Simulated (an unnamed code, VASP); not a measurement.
**Li2ICl: VASP beside the unnamed code**

```
CELL_PARAMETERS angstrom
1.96525 1.14958 6.42422
-1.96525 1.14958 6.42422
0.00000 -2.29916 6.42422
ATOMIC_POSITIONS crystal
Cl 0.00000 0.00000 0.00000
I 0.50000 0.50000 0.50000
Li 0.26268 0.26268 0.25567
Li 0.73732 0.73732 0.74433
```

Change from the starting cell: uniaxial_x strain -1.3%.

Alike in both runs: task single point; functional PBE; k mesh 8 × 8 × 8; occupations fermi-dirac, width 0.02 eV; no spin polarisation.

|  | VASP | unnamed code |
| --- | --- | --- |
| version | VASP 6.6.1 | unnamed code |
| potentials or method | VASP PAW PBE potentials, release 64 (Cl, I, Li_sv) | plane waves, PAW |
| plane-wave cutoff (eV) | 520 | 420 |
| valence electrons in the cell | 20 | 30 |

|  | VASP | unnamed code | unnamed code less VASP |
| --- | --- | --- | --- |
| gap on the k mesh at the Fermi level (eV) | 3.35 | 3.34 | -0.006 |

VASP's potentials hold 20 valence electrons a cell and the unnamed code's 30, so a difference there can come from the potentials and not from the codes.

Neither program's run includes spin-orbit coupling. Noted on VASP's run: the cutoff is under 1.25 times that of the potentials, so the pressure is a little rough.

Cost of the runs:

- unnamed code: 13 s of wall time on 4 threads (processor not recorded), started by `dft run input.yaml --threads 4 --pin off --max-ram 3686MiB --backend cpu --events-out ev --progress --plain --runs-dir out`.

Each run was timed once on a host shared with other jobs, which can slow it. A run may also have computed things that aren't shown. The unnamed code was a development build. These times show the scale of the cost.
